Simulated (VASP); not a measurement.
A run of VASP 6.6.1 is set up as follows.

Contents of INCAR:

```
PREC = Accurate
ENCUT = 520
EDIFF = 1E-7
ISMEAR = 0
SIGMA = 0.1
LREAL = False
LASPH = True
NELM = 100
ALGO = Normal
ISIF = 2
LWAVE = False
LCHARG = False
GGA = PE
NBANDS = 28
```

The input KPOINTS:

```
regular mesh
0
Gamma
  6 6 2
```

Contents of POSCAR:

```
SiBr5
1.0
    4.6132414700      0.0000000000      0.0000000000
   -2.3066207400      3.9951843100      0.0000000000
    0.0000000000      0.0000000000     11.2269543400
Si Br
1 5
Direct
    0.0000000000      0.0000000000      0.5000000000
    0.5000000000      0.0000000000      0.0000000000
    0.0000000000      0.5000000000      0.0000000000
    0.5000000000      0.5000000000      0.0000000000
    0.3333333300      0.6666666700      0.5000000000
    0.6666666700      0.3333333300      0.5000000000
```

Potentials or basis: VASP PAW PBE potentials, release 64 (Si, Br).

Launch:

```bash
$ cat potpaw_PBE.64/Si/POTCAR potpaw_PBE.64/Br/POTCAR > POTCAR
$ mpirun -np 1 vasp_std > vasp.out
```

**Question.** Estimate the band gap on the k mesh.

**Answer.** Zero (an odd number of electrons rules out a gap without spin polarisation).

**Question.** Predict the pressure.

**Answer.** 26.5 GPa.

Stress tensor (GPa, compression positive):
```
39.84  0.00  0.00
 0.00 39.84  0.00
 0.00  0.00 -0.08
```

Caveat: the stress differs along the axes, from -0 to 40 GPa; an odd number of electrons without spin polarisation forces a metal; a magnetic or distorted state may lie lower.

Timing: the PBE single point behind this (6 atoms in its input) took 67 s of wall time on one MPI rank of Intel Xeon 8481C. The host was shared, so the time is rough.
